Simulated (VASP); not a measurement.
**Ni: single point with r2SCAN**

Crystal: Ni.

```xyz
1
Lattice="0.0000 1.7302 1.7302 1.7302 0.0000 1.7302 1.7302 1.7302 0.0000" Properties=species:S:1:pos:R:3 pbc="T T T"
Ni    0.0000    0.0000    0.0000
```

| Quantity | Value |
| --- | --- |
| Program | VASP 6.6.1 |
| Task | single point |
| Functional | r2SCAN |
| Potentials or basis | VASP PAW PBE potentials, release 64 (Ni) |
| Cutoff | 520 eV |
| k mesh | 9 × 9 × 9 |
| Occupations | methfessel-paxton, width 0.0173 eV |
| Spin | no spin polarisation |

```json
{
  "Pressure": "0.7 GPa",
  "Band gap on the k mesh": "zero (band 5 reaches 9.81 eV, above the bottom of band 6 at 8.72 eV)"
}
```

Levels at points of the mesh, in eV from the Fermi level:
| k point | band 2 | band 3 | band 4 | band 5 | band 6 | band 7 | band 8 | band 9 |
| --- | --- | --- | --- | --- | --- | --- | --- | --- |
| (0.00, 0.00, 0.00) | -1.96 | -1.96 | -1.96 | -0.84 | -0.84 | 25.27 | 29.98 | 29.98 |

Run time: 52 s on 1 thread of Intel(R) Xeon(R) 6975P-C (Granite Rapids), with other jobs on the host, peak memory 0.15 GiB.

Caveat: the PAW data sets were made with another functional, which shifts forces and pressure a little; the run has no spin polarisation. Spin polarisation is off, so any magnetic state and its effect on volume and gap are missing.
